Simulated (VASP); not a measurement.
Set up this calculation in VASP 6.6.1, as the native input.

* Task: single point
* Functional: PBE
* Potentials or basis: VASP PAW PBE potentials, release 64 (Ge_d, Mo_sv, W_sv)
* Cutoff: 520 eV
* k mesh: 6 × 2 × 4
* Occupations: gaussian, width 0.1 eV
* Spin: collinear spin
* Starting moments: [0.0, 0.0, 0.0, 0.0, 0.0, 0.0, 0.0, 0.0, 1.0, 1.0, 0.0, 0.0] μB
* Dipole correction: no
* Further INCAR settings: ALGO = Normal; EDIFF = 1e-06; NBANDS = 100

The structure of Ge4MoW lies in POSCAR:

```
Ge4MoW
1.0
    3.4811629000      0.0000000000      0.0000000000
    0.0000000000      8.6226377000      0.0000000000
    0.0000000000      0.0000000000      6.4186238000
Ge Mo W
8 2 2
Direct
    0.5000000000      0.2901110000      0.1354100000
    0.0000000000      0.7917660000      0.3652080000
    0.5000000000      0.7098890000      0.6354100000
    0.0000000000      0.2082340000      0.8652080000
    0.5000000000      0.8825240000      0.0615150000
    0.0000000000      0.3825030000      0.4374740000
    0.5000000000      0.1174760000      0.5615150000
    0.0000000000      0.6174970000      0.9374740000
    0.0000000000      0.9206220000      0.7502460000
    0.0000000000      0.0793780000      0.2502460000
    0.5000000000      0.4208930000      0.7501460000
    0.5000000000      0.5791070000      0.2501460000
```

One way to write it, as run:

INCAR

```
SYSTEM = Ge4MoW
ALGO     = Normal         ! electronic algorithm
EDIFF    = 1E-6           ! SCF threshold, eV
ENCUT    = 520            ! plane-wave cutoff, eV
GGA      = PE             ! functional
ISIF     = 2              ! what is computed and relaxed
ISMEAR   = 0              ! smearing method
ISPIN    = 2              ! spin polarisation
KPAR     = 4            
LASPH    = .TRUE.         ! aspherical terms in the spheres
LCHARG   = .FALSE.        ! write CHGCAR
LMAXMIX  = 4              ! l up to which the mixer works
LORBIT   = 11             ! projections on sites
LREAL    = .FALSE.        ! projectors in reciprocal space
LWAVE    = .FALSE.        ! write WAVECAR
MAGMOM   = 0 0 0 0 0 0 0 0 1 1 0 0 ! initial moments
NBANDS   = 100            ! bands
NELM     = 150            ! most SCF steps
PREC     = Accurate       ! precision mode
SIGMA    = 0.1            ! smearing width, eV
```

KPOINTS

```
k-points
0
G
  6 2 4
  0 0 0
```

Potentials or basis: VASP PAW PBE potentials, release 64 (Ge_d, Mo_sv, W_sv).

Launch:

```bash
$ cat potpaw_PBE.64/Ge_d/POTCAR potpaw_PBE.64/Mo_sv/POTCAR potpaw_PBE.64/W_sv/POTCAR > POTCAR
$ mpirun -np 4 vasp_std > vasp.out
```

Results of the run:

```
Pressure                                              : 0.3 GPa
Largest force                                         : 0.037 eV/Å
Band gap on the k mesh                                : zero (filled and empty bands overlap)
Net moment                                            : 0.00 μB per cell
Valence electrons inside the program's atomic spheres : Ge 12.51, 12.37, 12.40 (each value once); Mo 12.46; W 12.00
```

Caveat: the k points lie up to 0.36 Å⁻¹ apart; spin-orbit coupling is left out, which moves the levels of the heavy elements.

Run time: 3.3 min on 4 MPI ranks on Intel(R) Xeon(R) 6975P-C (Granite Rapids), on a shared host, peak memory 0.79 GiB a rank.
